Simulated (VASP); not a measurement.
# GaN (F-43m) in VASP: single point with PBEsol

Aim: the single point of GaN with PBEsol.

Everything below comes from runs of VASP 6.6.1. Logs are shortened: lines on timing, memory, paths and dates and some standing lists are left out, and cuts for length are marked.

## 1. The cell of the first run

The structure is cubic, space group F-43m (No. 216). The conventional cell has a = 4.498 Å, b = 4.498 Å, c = 4.498 Å, α = 90.00°, β = 90.00°, γ = 90.00°. Ga (site symmetry -43m) has 4 N at 1.95 Å within 2.6 Å. N (site symmetry -43m) has 4 Ga at 1.95 Å within 2.6 Å.

## 2. Single point, PBEsol

The input, INCAR:

```
  ALGO = Normal
  EDIFF = 1E-6
  ENCUT = 520
  GGA = PS
  GGA_COMPAT = False
  ISIF = 2
  ISMEAR = -1
  LASPH = True
  LCHARG = False
  LREAL = False
  LWAVE = False
  NBANDS = 36
  NELM = 120
  PREC = Accurate
  SIGMA = 0.05
```

The input, KPOINTS:

```
k-points
0
Gamma
  6 6 3
```

The input, POSCAR:

```
GaN
1.0
    2.2490600000     -2.2490600000      0.0000000000
    0.0000000000      2.2490600000     -2.2490600000
    4.4981210000      4.4981210000      4.4981210000
Ga N
3 3
Direct
    0.0000000000      0.0000000000      0.0000000000
    0.3333330000      0.6666670000      0.3333330000
    0.6666670000      0.3333330000      0.6666670000
    0.0000000000      0.0000000000      0.2500000000
    0.3333330000      0.6666670000      0.5833330000
    0.6666670000      0.3333330000      0.9166670000
```

Potentials or basis: VASP PAW PBE potentials, release 64 (Ga_d, N).

Launch:

```bash
cat potpaw_PBE.64/Ga_d/POTCAR potpaw_PBE.64/N/POTCAR > POTCAR
mpirun -np 1 vasp_std > vasp.out
```

OUTCAR:

```text
EDIFF = 1E-6
   ENCUT = 520
   GGA = PS
   ISIF = 2
   ISMEAR = -1
   LASPH = True
   LREAL = False
   NELM = 120
   PREC = Accurate

 ion  position               nearest neighbor table
   1  0.000  0.000  0.000-   6 1.95   6 1.95   6 1.95   4 1.95
   2  0.333  0.667  0.333-   4 1.95   4 1.95   4 1.95   5 1.95
   3  0.667  0.333  0.667-   5 1.95   5 1.95   6 1.95   5 1.95
   4  0.000  0.000  0.250-   2 1.95   2 1.95   2 1.95   1 1.95
   5  0.333  0.667  0.583-   3 1.95   3 1.95   2 1.95   3 1.95
   6  0.667  0.333  0.917-   1 1.95   1 1.95   1 1.95   3 1.95

  LATTYP: Found a hexagonal cell.
 ALAT       =     3.1806511546
 C/A-ratio  =     2.4494902873

  Lattice vectors:

 A1 = (   2.2490600000,  -2.2490600000,   0.0000000000)
 A2 = (   0.0000000000,   2.2490600000,  -2.2490600000)
 A3 = (   4.4981210000,   4.4981210000,   4.4981210000)

Analysis of symmetry for initial positions (statically):
=====================================================================
 Subroutine PRICEL returns following result:

  LATTYP: Found a face centered cubic cell.
 ALAT       =     4.4981161685

  Lattice vectors:

 A1 = (   2.2490580843,   0.0000003333,   2.2490580843)
 A2 = (   2.2490580843,   2.2490603333,  -0.0000019157)
 A3 = (   0.0000048315,   2.2490603333,   2.2490648315)

   3 primitive cells build up your supercell.

 Routine SETGRP: Setting up the symmetry group for a
 hexagonal supercell.

 Subroutine GETGRP returns: Found  6 space group operations
 (whereof  6 operations were pure point group operations)
 out of a pool of 24 trial point group operations.

The static configuration has the point symmetry C_3v.

Analysis of symmetry for dynamics (positions and initial velocities):
=====================================================================
 Subroutine PRICEL returns following result:

  LATTYP: Found a face centered cubic cell.
 ALAT       =     4.4981161685

  Lattice vectors:

 A1 = (   2.2490580843,   0.0000003333,   2.2490580843)
 A2 = (   2.2490580843,   2.2490603333,  -0.0000019157)
 A3 = (   0.0000048315,   2.2490603333,   2.2490648315)

   3 primitive cells build up your supercell.

 Routine SETGRP: Setting up the symmetry group for a
 hexagonal supercell.

 Subroutine GETGRP returns: Found  6 space group operations
 (whereof  6 operations were pure point group operations)
[... 92 lines left out ...]
   ENCUT  =  520.0 eV  38.22 Ry    6.18 a.u.   5.91  5.91 14.49*2*pi/ulx,y,z
   NELM   =    120;   NELMIN=  2; NELMDL= -5     # of ELM steps
   EDIFF  = 0.1E-05   stopping-criterion for ELM
   LREAL  =      F    real-space projection
   EDIFFG = 0.1E-04   stopping-criterion for IOM
   NSW    =      0    number of steps for IOM
   IBRION =     -1    ionic relax: 0-MD 1-quasi-New 2-CG
   NFREE  =      0    steps in history (QN), initial steepest desc. (CG)
   ISIF   =      2    stress and relaxation
   ISYM   =      2    0-nonsym 1-usesym 2-fastsym
   POTIM  = 0.5000    time-step for ionic-motion
   TEBEG  =    0.0;   TEEND  =   0.0 temperature during run
   PSTRESS=    0.0 pullay stress
   NELECT =      54.0000    total number of electrons
   NUPDOWN=      -1.0000    fix difference up-down
   EMIN   =  10.00;   EMAX   =-10.00  energy-range for DOS
   EFERMI =   0.00;   METHOD = LEGACY
   ISMEAR =    -1;   SIGMA  =   0.05  broadening in eV -4-tet -1-fermi 0-gaus
   EFERMI_NEDOS =   21; number of points for ismear=-14 and -15
   IALGO  =     38    algorithm
   IMIX   =      4    mixing-type and parameters
     AMIX     =   0.40;   BMIX     =  1.00
     AMIX_MAG =   1.60;   BMIX_MAG =  1.00
  volume/ion in A,a.u.               =      11.38        76.77
  Fermi-wavevector in a.u.,A,eV,Ry     =   1.514100  2.861234 31.191345  2.292499
  Thomas-Fermi vector in A             =   2.623803
   LORBIT       =      0    0 simple, 1 ext, 2 COOP (PROOUT), +10 PAW based schemes
   GGA     = PS    functional components
   LHFCALC =     F    Hartree Fock is set to
   AEXX    =    0.0000 exact exchange contribution
   IVDW    =     0    specifies the selected vdW correction
   LEPSILON=     F    determine dielectric tensor
   LRPA    =     F    only Hartree local field effects (RPA)
 non-spin polarized calculation
  energy-cutoff  :      520.00
  volume of cell :       68.26
 maximum number of plane-waves:      1864
   NGX = 11   NGY = 11   NGZ = 29

 number of electron      53.9999986 magnetization

 Free energy of the ion-electron system (eV)
  ---------------------------------------------------
  ext. energy  EPLUGINS =         0.00000000
  ---------------------------------------------------
  free energy    TOTEN  =       -39.36028078 eV

  energy without entropy =      -39.36028077  energy(sigma->0) =      -39.36028077

 E-fermi :   6.1066     XC(G=0): -11.9332

 val. band max:        5.2169982626   @ k =   0.0000   0.0000   0.0000
 cond. band min:       6.9363161683   @ k =   0.0000   0.0000   0.0000
 fundamental gap:      1.7193179057
 Fermi energy:         6.1065728615

 k-point     1 :       0.0000    0.0000    0.0000
  band No.  band energies     occupation
      1     -10.7671      2.00000
      2      -9.9706      2.00000
      3      -9.9704      2.00000
      4      -8.1938      2.00000
      5      -8.1936      2.00000
      6      -8.1936      2.00000
[... 652 lines left out ...]
     35      15.2399      0.00000
     36      15.2400      0.00000

------------------------ aborting loop because EDIFF is reached ----------------------------------------

  FORCE on cell =-STRESS in cart. coord.  units (eV):
  Direction    XX          YY          ZZ          XY          YZ          ZX
  --------------------------------------------------------------------------------------
  -------------------------------------------------------------------------------------
  Total       -0.1661194     -0.1661194     -0.1661194     -0.0071267     -0.0071267     -0.0071267
  in kB       -3.8992084     -3.8992084     -3.8992084     -0.1672791     -0.1672791     -0.1672791
  external PRESSURE =      -3.8992084 kB  Pullay stress =       0.0000000 kB

 VOLUME and BASIS-vectors are now :
 -----------------------------------------------------------------------------
  energy-cutoff  :      520.00
  volume of cell :       68.26
      direct lattice vectors                 reciprocal lattice vectors
     2.249060000 -2.249060000  0.000000000     0.296420134 -0.148210067 -0.148210067
     0.000000000  2.249060000 -2.249060000     0.148210067  0.148210067 -0.296420134
     4.498121000  4.498121000  4.498121000     0.074105017  0.074105017  0.074105017

 POSITION                                       TOTAL-FORCE (eV/Angst)
 -----------------------------------------------------------------------------------
      0.00000      0.00000      0.00000        -0.000187     -0.000187     -0.000187
      2.24906      2.24906     -0.00000        -0.000187     -0.000187     -0.000187
      4.49812      2.24906      2.24906        -0.000187     -0.000187     -0.000187
      1.12453      1.12453      1.12453         0.000187      0.000187      0.000187
      3.37359      3.37359      1.12453         0.000187      0.000187      0.000187
      5.62265      3.37359      3.37359         0.000187      0.000187      0.000187
 -----------------------------------------------------------------------------------
    total drift:                               -0.000071     -0.000065     -0.000068

  FREE ENERGIE OF THE ION-ELECTRON SYSTEM (eV)
  ---------------------------------------------------
  free  energy   TOTEN  =       -39.3602807756 eV

  energy  without entropy=      -39.3602807735  energy(sigma->0) =      -39.36028077
```

OSZICAR:

```text
N       E                     dE             d eps       ncg     rms          rms(c)
DAV:   1     0.483044499022E+03    0.48304E+03   -0.26311E+04  1428   0.278E+03
DAV:   2     0.379324254006E+02   -0.44511E+03   -0.42188E+03  1288   0.581E+02
DAV:   3    -0.399838861192E+02   -0.77916E+02   -0.76096E+02  1408   0.182E+02
DAV:   4    -0.447039457167E+02   -0.47201E+01   -0.46840E+01  1656   0.462E+01
DAV:   5    -0.448102156546E+02   -0.10627E+00   -0.10593E+00  1428   0.689E+00    0.125E+01
DAV:   6    -0.392901287631E+02    0.55201E+01   -0.14656E+01  2160   0.523E+01    0.363E+00
DAV:   7    -0.394280433408E+02   -0.13791E+00   -0.24757E+00  1356   0.929E+00    0.325E+00
DAV:   8    -0.393814507496E+02    0.46593E-01   -0.27082E-01  1920   0.585E+00    0.816E-01
DAV:   9    -0.393594639630E+02    0.21987E-01   -0.90291E-02  1984   0.424E+00    0.324E-01
DAV:  10    -0.393603511111E+02   -0.88715E-03   -0.64104E-03  1400   0.645E-01    0.192E-01
DAV:  11    -0.393602783151E+02    0.72796E-04   -0.98013E-04  1724   0.430E-01    0.499E-02
DAV:  12    -0.393602810791E+02   -0.27640E-05   -0.13169E-04  1508   0.693E-02    0.176E-02
DAV:  13    -0.393602807756E+02    0.30348E-06   -0.73901E-06  1520   0.490E-02
   1 F= -.39360281E+02 E0= -.39360281E+02  d E =-.212737E-08
```

stdout:

```text
POSCAR found type information on POSCAR GaN
 POSCAR found :  2 types and       6 ions
 scaLAPACK will be used
 -----------------------------------------------------------------------------
|                                                                             |
|                                                                             |
|     You enforced a specific xc type in the INCAR file but a different       |
|     I HOPE YOU KNOW WHAT YOU ARE DOING!                                     |
|                                                                             |
 -----------------------------------------------------------------------------

 LDA part: xc-table for (Slater+PW92), standard interpolation
 POSCAR, INCAR and KPOINTS ok, starting setup
 FFT: planning ... GRIDC
 FFT: planning ... GRID_SOFT
 FFT: planning ... GRID
 WAVECAR not read
 entering main loop
```

It took 36 s on 1 thread of Intel Xeon 8481C, shared host; peak memory 0.19 GiB.

What came out:

| Quantity | Value |
| --- | --- |
| Free energy | -39.3603 eV |
| Pressure | -0.4 GPa |
| Band gap on the k mesh | 1.72 eV |

Caveat: the PAW data sets were made with another functional, which shifts forces and pressure a little.
